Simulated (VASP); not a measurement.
## Fe: single point with LDA

Crystal: Fe.

```xyz
1
Lattice="-1.3498 1.3498 1.3498 1.3498 -1.3498 1.3498 1.3498 1.3498 -1.3498" Properties=species:S:1:pos:R:3 pbc="T T T"
Fe    0.0000    0.0000    0.0000
```

```
Program                : VASP 6.6.1
Task                   : single point
Functional             : LDA
Potentials or basis    : VASP PAW LDA potentials, release 64 (Fe)
Cutoff                 : 600 eV
k mesh                 : 16 × 16 × 16
Occupations            : gaussian, width 0.2 eV
Spin                   : no spin polarisation
Dipole correction      : no
Further INCAR settings : ALGO = Normal; EDIFF = 1e-06; NBANDS = 10
```

The pressure is -0.7 GPa. The band gap on the k mesh is zero (band 4 reaches 8.50 eV, above the bottom of band 5 at 6.21 eV).

Levels at points of the mesh, in eV from the Fermi level:
```csv
k point,band 1,band 2,band 3,band 4,band 5,band 6,band 7,band 8,band 9
"(0.00, 0.00, 0.00)",-9.22,-1.96,-1.96,-1.96,-0.07,-0.07,26.36,26.36,26.36
"(0.50, 0.00, 0.00)",-5.32,-3.40,-0.07,0.21,0.57,1.52,9.25,19.60,22.70
"(0.50, 0.50, 0.50)",-5.14,-5.14,1.17,1.17,1.17,11.08,11.08,11.08,17.71
```

Wall time 6.9 s on 1 thread of Intel(R) Xeon(R) 6975P-C (Granite Rapids), with other jobs on the host, peak memory 0.13 GiB.

Caveat: the run has no spin polarisation. Spin polarisation is off, so any magnetic state and its effect on volume and gap are missing.
